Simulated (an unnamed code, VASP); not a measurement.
## Cs3WC2 in VASP and in the unnamed code

```
Cs W C
1.0
     5.12000    0.00000    0.00000
     0.00000    5.12000    0.00000
     0.00000    0.00000    7.69158
Cs W C
3 1 2
Direct
  0.00000 0.00000 0.73907
  0.00000 0.00000 0.26093
  0.50000 0.50000 0.50000
  0.50000 0.50000 0.00000
  0.00000 0.50000 0.50000
  0.50000 0.00000 0.50000
```

Alike in both runs: task single point; functional PBE; k mesh 4 × 4 × 2; occupations gaussian, width 0.1 eV; no spin polarisation.

|  | VASP | unnamed code |
| --- | --- | --- |
| version | VASP 6.6.1 | unnamed code |
| potentials or method | VASP PAW PBE potentials, release 64 (Cs_sv, W_sv, C) | scalar-relativistic, plane waves, PAW |
| plane-wave cutoff (eV) | 520 | 420 |
| valence electrons in the cell | 49 | 49 |

|  | VASP | unnamed code | unnamed code less VASP |
| --- | --- | --- | --- |
| gap on the k mesh at the Fermi level (eV) | none | none | - |
| pressure (GPa) | 0.9 | 0.7 | -0.21 |
| traceless stress, the component that is largest in VASP (GPa) | 0.27 | 0.36 | +0.097 |
| rms of the force components (eV/Å) | 0.266 | 0.256 | -0.0105 |

Atom by atom the forces differ by 0.011 eV/Å (rms over components). A gap of «none» marks a metal or a gap that the smearing closes. The functional is the same, so the differences come from potentials, cutoffs and numerics.

The k mesh is coarse, so the values compare programs but aren't converged. Spin-orbit coupling is off throughout.

Cost of the runs:

- unnamed code: 15 s of wall time on 1 thread of an Intel Xeon at 2.5 GHz (Skylake/Cascade Lake), started by `dft run input.yaml --threads 1 --pin off --max-ram 2560MiB --backend cpu --events-out ev --progress --plain --runs-dir out`.

Each time is that of a single run on a shared host, so it is rough. A time includes anything else that the run computed. The unnamed code was a development build.
